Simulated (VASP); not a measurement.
# Si3N4 (P6_3/m) in VASP: single point with PBE

Aim: the single point of Si3N4 with PBE.

All numbers are computed with VASP 6.6.1; they aren't measurements. Logs are shortened: lines on timing, memory, paths and dates and some standing lists are left out, and cuts for length are marked.

### Step 1. The cell of the first run

Symmetry: P6_3/m, No. 176, hexagonal system. Conventional cell: a = 7.663 Å, b = 7.663 Å, c = 2.926 Å, α = 90.00°, β = 90.00°, γ = 120.00°. Within 2.3 Å of Si (site symmetry m) lie 4 N at 1.74 to 1.75 Å. Within 2.3 Å of N (site symmetry -6) lie 3 Si at 1.74 Å. Within 2.3 Å of N (site symmetry m) lie 3 Si at 1.75 Å.

### Step 2. Single point, PBE

INCAR

```
SYSTEM = Si3N4
PREC = Accurate
ENCUT = 600
EDIFF = 1E-6
ISMEAR = -1
SIGMA = 0.01
LREAL = .False.
LASPH = .True.
NELM = 120
ALGO = Normal
ISIF = 2
LWAVE = .False.
LCHARG = .True.
GGA = PE
LELF = .True.
LVHAR = .True.
NBANDS = 45
GGA_COMPAT = .False.
```

KPOINTS

```
regular mesh
0
Gamma
  4 4 6
  0 0 0
```

POSCAR

```
Si3N4
1.0
    7.6633883346      0.0000000000      0.0000000000
   -3.8316941673      6.6366889768      0.0000000000
    0.0000000000      0.0000000000      2.9261389977
Si N
6 8
Direct
    0.2310993364      0.8249884737      0.7500000006
    0.4061108631      0.2310993368      0.2500000002
    0.8249884728      0.5938891370      0.2500000002
    0.1750115265      0.4061108635      0.7500000006
    0.5938891362      0.7689006637      0.7500000006
    0.7689006629      0.1750115268      0.2500000002
    0.3333333331      0.6666666670      0.7500000006
    0.6666666662      0.3333333335      0.2500000002
    0.9691753793      0.6699950303      0.7500000006
    0.2991803497      0.9691753805      0.2500000002
    0.6699950295      0.7008196503      0.2500000002
    0.3300049698      0.2991803501      0.7500000006
    0.0308246199      0.3300049702      0.2500000002
    0.7008196496      0.0308246200      0.7500000006
```

Potentials or basis: VASP PAW PBE potentials, release 64 (Si, N).

Started as:

```
cat potpaw_PBE.64/Si/POTCAR potpaw_PBE.64/N/POTCAR > POTCAR
mpirun -np 1 vasp_std > vasp.out
```

OUTCAR:

```text
SYSTEM = Si3N4
   PREC = Accurate
   ENCUT = 600
   EDIFF = 1E-6
   ISMEAR = -1
   LREAL = .False.
   LASPH = .True.
   NELM = 120
   ISIF = 2
   GGA = PE

 ion  position               nearest neighbor table
   1  0.231  0.825  0.750-   7 1.74   9 1.75  10 1.75  10 1.75   5 3.02   4 3.02   2 3.07   2 3.07
                             3 3.07   3 3.07
   2  0.406  0.231  0.250-   8 1.74  10 1.75  12 1.75  12 1.75   6 3.02   3 3.02   1 3.07   1 3.07
                             4 3.07   4 3.07
   3  0.825  0.594  0.250-   8 1.74  11 1.75   9 1.75   9 1.75   2 3.02   6 3.02   5 3.07   5 3.07
                             1 3.07   1 3.07
   4  0.175  0.406  0.750-   7 1.74  12 1.75  13 1.75  13 1.75   5 3.02   1 3.02   2 3.07   2 3.07
                             6 3.07   6 3.07
   5  0.594  0.769  0.750-   7 1.74  14 1.75  11 1.75  11 1.75   1 3.02   4 3.02   6 3.07   6 3.07
                             3 3.07   3 3.07
   6  0.769  0.175  0.250-   8 1.74  13 1.75  14 1.75  14 1.75   2 3.02   3 3.02   5 3.07   5 3.07
                             4 3.07   4 3.07
   7  0.333  0.667  0.750-   5 1.74   1 1.74   4 1.74
   8  0.667  0.333  0.250-   2 1.74   6 1.74   3 1.74
   9  0.969  0.670  0.750-   1 1.75   3 1.75   3 1.75
  10  0.299  0.969  0.250-   2 1.75   1 1.75   1 1.75
  11  0.670  0.701  0.250-   3 1.75   5 1.75   5 1.75
  12  0.330  0.299  0.750-   4 1.75   2 1.75   2 1.75
  13  0.031  0.330  0.250-   6 1.75   4 1.75   4 1.75
  14  0.701  0.031  0.750-   5 1.75   6 1.75   6 1.75

  LATTYP: Found a hexagonal cell.
 ALAT       =     7.6633883346
 C/A-ratio  =     0.3818335793

  Lattice vectors:

 A1 = (   7.6633883346,   0.0000000000,   0.0000000000)
 A2 = (  -3.8316941673,   6.6366889768,   0.0000000000)
 A3 = (   0.0000000000,   0.0000000000,   2.9261389977)

Analysis of symmetry for initial positions (statically):
=====================================================================
 Subroutine PRICEL returns:
 Original cell was already a primitive cell.

 Routine SETGRP: Setting up the symmetry group for a
 hexagonal supercell.

 Subroutine GETGRP returns: Found 12 space group operations
 (whereof  6 operations were pure point group operations)
 out of a pool of 24 trial point group operations.

The static configuration has the point symmetry S_6 .
 The point group associated with its full space group is C_6h.

Analysis of symmetry for dynamics (positions and initial velocities):
=====================================================================
 Subroutine PRICEL returns:
 Original cell was already a primitive cell.

 Routine SETGRP: Setting up the symmetry group for a
 hexagonal supercell.

 Subroutine GETGRP returns: Found 12 space group operations
 (whereof  6 operations were pure point group operations)
 out of a pool of 24 trial point group operations.

The dynamic configuration has the point symmetry S_6 .
 The point group associated with its full space group is C_6h.

 Subroutine INISYM returns: Found 12 space group operations
 (whereof  6 operations are pure point group operations),
 and found     1 'primitive' translations

----------------------------------------------------------------------------------------

                                     Primitive cell

  volume of cell :     148.8220

  direct lattice vectors                    reciprocal lattice vectors
     7.663388335  0.000000000  0.000000000     0.130490581  0.075338772  0.000000000
    -3.831694167  6.636688977  0.000000000     0.000000000  0.150677545  0.000000000
     0.000000000  0.000000000  2.926138998     0.000000000  0.000000000  0.341747265

  length of vectors
     7.663388335  7.663388335  2.926138998     0.150677545  0.150677545  0.341747265

  position of ions in fractional coordinates (direct lattice)
     0.231099336  0.824988474  0.750000001
     0.406110863  0.231099337  0.250000000
     0.824988473  0.593889137  0.250000000
     0.175011527  0.406110863  0.750000001
     0.593889136  0.768900664  0.750000001
     0.768900663  0.175011527  0.250000000
     0.333333333  0.666666667  0.750000001
     0.666666666  0.333333334  0.250000000
     0.969175379  0.669995030  0.750000001
     0.299180350  0.969175380  0.250000000
     0.669995030  0.700819650  0.250000000
[... 32 lines left out ...]
     0.032622645  0.018834693  0.000000000     0.250000000 -0.000000000  0.000000000
     0.000000000  0.037669386  0.000000000     0.000000000  0.250000000  0.000000000
     0.000000000  0.000000000  0.056957878     0.000000000  0.000000000  0.166666667

  Length of vectors
     0.037669386  0.037669386  0.056957878

  Shift w.r.t. Gamma in fractional coordinates (k-lattice)
     0.000000000  0.000000000  0.000000000

 Subroutine IBZKPT returns following result:
 ===========================================

 Found     16 irreducible k-points:

 Following reciprocal coordinates:
            Coordinates               Weight
  0.000000  0.000000  0.000000      1.000000
  0.250000  0.000000  0.000000      6.000000
  0.500000  0.000000  0.000000      3.000000
  0.250000  0.250000  0.000000      6.000000
  0.000000  0.000000  0.166667      2.000000
  0.250000  0.000000  0.166667     12.000000
[... 8 lines left out ...]
  0.500000  0.000000  0.500000      3.000000
  0.250000  0.250000  0.500000      6.000000
   k-points           NKPTS =     16   k-points in BZ     NKDIM =     16   number of bands    NBANDS=     45
   number of dos      NEDOS =    301   number of ions     NIONS =     14
   total plane-waves  NPLWV =  98304
   dimension x,y,z NGX =    64 NGY =   64 NGZ =   24
   dimension x,y,z NGXF=   128 NGYF=  128 NGZF=   48
   ions per type =               6   8
   NGX,Y,Z   is equivalent  to a cutoff of  13.88, 13.88, 13.64 a.u.
   NGXF,Y,Z  is equivalent  to a cutoff of  27.77, 27.77, 27.27 a.u.
 SYSTEM =  Si3N4
   PREC   = accura    normal or accurate (medium, high low for compatibility)
   ISTART =      0    job   : 0-new  1-cont  2-samecut
   ICHARG =      2    charge: 1-file 2-atom 10-const
   ISPIN  =      1    spin polarized calculation?
   LNONCOLLINEAR =      F non collinear calculations
   LSORBIT =      F    spin-orbit coupling
   LASPH  =      T    aspherical Exc in radial PAW
   ENCUT  =  600.0 eV  44.10 Ry    6.64 a.u.  15.31 15.31  5.84*2*pi/ulx,y,z
   NELM   =    120;   NELMIN=  2; NELMDL= -5     # of ELM steps
   EDIFF  = 0.1E-05   stopping-criterion for ELM
   LREAL  =      F    real-space projection
   EDIFFG = 0.1E-04   stopping-criterion for IOM
   NSW    =      0    number of steps for IOM
   IBRION =     -1    ionic relax: 0-MD 1-quasi-New 2-CG
   NFREE  =      0    steps in history (QN), initial steepest desc. (CG)
   ISIF   =      2    stress and relaxation
   ISYM   =      2    0-nonsym 1-usesym 2-fastsym
   POTIM  = 0.5000    time-step for ionic-motion
   TEBEG  =    0.0;   TEEND  =   0.0 temperature during run
   PSTRESS=    0.0 pullay stress
   NELECT =      64.0000    total number of electrons
   NUPDOWN=      -1.0000    fix difference up-down
   EMIN   =  10.00;   EMAX   =-10.00  energy-range for DOS
   EFERMI =   0.00;   METHOD = LEGACY
   ISMEAR =    -1;   SIGMA  =   0.01  broadening in eV -4-tet -1-fermi 0-gaus
   EFERMI_NEDOS =   21; number of points for ismear=-14 and -15
   IALGO  =     38    algorithm
   IMIX   =      4    mixing-type and parameters
     AMIX     =   0.40;   BMIX     =  1.00
     AMIX_MAG =   1.60;   BMIX_MAG =  1.00
  volume/ion in A,a.u.               =      10.63        71.74
  Fermi-wavevector in a.u.,A,eV,Ry     =   1.235698  2.335131 20.775416  1.526950
  Thomas-Fermi vector in A             =   2.370337
   LORBIT       =      0    0 simple, 1 ext, 2 COOP (PROOUT), +10 PAW based schemes
   GGA     = PE    functional components
   LHFCALC =     F    Hartree Fock is set to
   AEXX    =    0.0000 exact exchange contribution
   IVDW    =     0    specifies the selected vdW correction
   LEPSILON=     F    determine dielectric tensor
   LRPA    =     F    only Hartree local field effects (RPA)
 non-spin polarized calculation
  energy-cutoff  :      600.00
  volume of cell :      148.82
 maximum number of plane-waves:      4998
 NGX is ok and might be reduce to    64

 number of electron      63.9999994 magnetization

 Free energy of the ion-electron system (eV)
  ---------------------------------------------------
  ext. energy  EPLUGINS =         0.00000000
  ---------------------------------------------------
  free energy    TOTEN  =      -114.55317324 eV

  energy without entropy =     -114.55317324  energy(sigma->0) =     -114.55317324

 E-fermi :   6.8323     XC(G=0): -10.7090

 val. band max:        6.5449095858   @ k =   0.0000   0.0000   0.1667
 cond. band min:      10.7895520569   @ k =   0.0000   0.0000   0.0000
 fundamental gap:      4.2446424711
 Fermi energy:         6.8322836417

 k-point     1 :       0.0000    0.0000    0.0000
  band No.  band energies     occupation
      1     -11.5270      2.00000
      2     -10.1084      2.00000
      3     -10.1084      2.00000
      4      -9.4786      2.00000
      5      -9.3396      2.00000
      6      -9.3396      2.00000
[... 741 lines left out ...]
     43      14.0808      0.00000
     44      14.0808      0.00000
 [bands above 44 left out]

------------------------ aborting loop because EDIFF is reached ----------------------------------------

  FORCE on cell =-STRESS in cart. coord.  units (eV):
  Direction    XX          YY          ZZ          XY          YZ          ZX
  --------------------------------------------------------------------------------------
  -------------------------------------------------------------------------------------
  Total       -0.3216825     -0.3216825     -0.3141073     -0.0000001     -0.0000000      0.0000000
  in kB       -3.4631453     -3.4631453     -3.3815937     -0.0000006     -0.0000000      0.0000000
  external PRESSURE =      -3.4359614 kB  Pullay stress =       0.0000000 kB

 VOLUME and BASIS-vectors are now :
 -----------------------------------------------------------------------------
  energy-cutoff  :      600.00
  volume of cell :      148.82
      direct lattice vectors                 reciprocal lattice vectors
     7.663388335  0.000000000  0.000000000     0.130490581  0.075338772  0.000000000
    -3.831694167  6.636688977  0.000000000     0.000000000  0.150677545  0.000000000
     0.000000000  0.000000000  2.926138998     0.000000000  0.000000000  0.341747265

 POSITION                                       TOTAL-FORCE (eV/Angst)
 -----------------------------------------------------------------------------------
     -1.39010      5.47519      2.19460        -0.003822     -0.000219     -0.000000
      2.22668      1.53373      0.73153        -0.001721     -0.003419      0.000000
      4.04661      3.94146      0.73153        -0.002101      0.003200      0.000000
     -0.21491      2.69523      2.19460         0.002101     -0.003200      0.000000
      1.60501      5.10295      2.19460         0.001721      0.003419     -0.000000
      5.22179      1.16150      0.73153         0.003822      0.000219      0.000000
     -0.00000      4.42446      2.19460        -0.000000      0.000000     -0.000000
      3.83169      2.21223      0.73153         0.000000      0.000000      0.000000
      4.85995      4.44655      2.19460         0.000148      0.001637     -0.000000
     -1.42085      6.43212      0.73153        -0.001344      0.000946     -0.000000
      2.44911      4.65112      0.73153         0.001492      0.000691      0.000000
      1.38259      1.98557      2.19460        -0.001492     -0.000691      0.000000
     -1.02826      2.19014      0.73153        -0.000148     -0.001637      0.000000
      5.25254      0.20457      2.19460         0.001344     -0.000946      0.000000
 -----------------------------------------------------------------------------------
    total drift:                                0.000021     -0.000008      0.000001

  FREE ENERGIE OF THE ION-ELECTRON SYSTEM (eV)
  ---------------------------------------------------
  free  energy   TOTEN  =      -114.5531732368 eV

  energy  without entropy=     -114.5531732368  energy(sigma->0) =     -114.55317324
```

Wall time 3.4 min (1 thread of Intel Xeon 8481C, shared host); peak memory 0.33 GiB.

Results:

```yaml
Free_energy: -114.5532 eV
Pressure: -0.3 GPa
Largest_force: 0.004 eV/Å
Band_gap_on_the_k_mesh: 4.24 eV (least direct gap 4.44 eV)
```

Forces on the atoms (eV/Å):
```
Si  -0.004  0.000  0.000
Si  -0.002 -0.003  0.000
Si  -0.002  0.003  0.000
Si   0.002 -0.003  0.000
Si   0.002  0.003  0.000
Si   0.004  0.000  0.000
N    0.000  0.000  0.000
N    0.000  0.000  0.000
N    0.000  0.002  0.000
N   -0.001  0.001  0.000
N    0.001  0.001  0.000
N   -0.001 -0.001  0.000
N    0.000 -0.002  0.000
N    0.001 -0.001  0.000
```

Levels at points of the mesh, in eV from the valence-band top:
| k point | band 28 | band 29 | band 30 | band 31 | band 32 | band 33 | band 34 | band 35 | band 36 | band 37 |
| --- | --- | --- | --- | --- | --- | --- | --- | --- | --- | --- |
| (0.00, 0.00, 0.00) | -1.27 | -1.27 | -0.45 | -0.40 | -0.20 | 4.24 | 4.59 | 4.77 | 4.77 | 5.07 |
| (0.50, 0.00, 0.00) | -1.66 | -1.33 | -0.77 | -0.33 | -0.25 | 4.51 | 4.61 | 4.78 | 5.15 | 5.71 |
| (0.00, 0.00, 0.50) | -1.59 | -1.59 | -1.59 | -1.31 | -1.31 | 4.64 | 4.64 | 4.64 | 4.64 | 7.19 |
| (0.50, 0.00, 0.50) | -1.84 | -1.47 | -1.47 | -1.03 | -1.03 | 4.68 | 4.68 | 5.76 | 5.76 | 6.12 |

A k mesh can miss the band edges.
